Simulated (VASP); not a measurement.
Crystal: Fe.

```
CELL_PARAMETERS angstrom
0.00000 2.37554 2.37554
2.37554 0.00000 2.37554
2.37554 2.37554 0.00000
ATOMIC_POSITIONS crystal
Fe 0.50000 0.50000 0.50000
Fe 0.75000 0.75000 0.75000
```

* Program: VASP 6.6.1
* Task: relaxation of cell and atoms
* Functional: PBE
* Potentials or basis: VASP PAW PBE potentials, release 64 (Fe)
* Cutoff: 600 eV
* k mesh: 6 × 6 × 6
* Occupations: gaussian, width 0.1 eV
* Spin: no spin polarisation

At the start: pressure 11.6 GPa; volume 13.41 Å³/atom.

Task: Where does the relaxation end?

Result: Over 3 steps the energy falls by 31.1 meV/atom and the volume is 14.33 Å³/atom (+6.9 %); space group Fd-3m (No. 227, to 0.05 Å).

The path:
```tsv
step	energy change (eV)	largest force (eV/Å)	pressure (GPa)	volume (Å³)
1	0.0000	0.0000	11.56	26.81
2	0.0020	0.0000	-9.19	30.74
3	-0.0622	0.0000	-0.10	28.66
```

Final structure:
```yaml
crystal:
  lattice:
    - [0.00000, 2.42903, 2.42903]
    - [2.42903, 0.00000, 2.42903]
    - [2.42903, 2.42903, 0.00000]
  atoms:
    - { symbol: Fe, position: [0.50000, 0.50000, 0.50000] }
    - { symbol: Fe, position: [0.75000, 0.75000, 0.75000] }
```

Caveat: the k points lie up to 0.37 Å⁻¹ apart in the final cell; the run has no spin polarisation.

The PBE cell relaxation behind this (2 atoms in its input) needed 15 s of wall time on one MPI rank of Intel Xeon 6975P-C (Granite Rapids). Launch command: `mpirun -np 1 vasp_std > vasp.out`. The host was shared, so the time is rough.
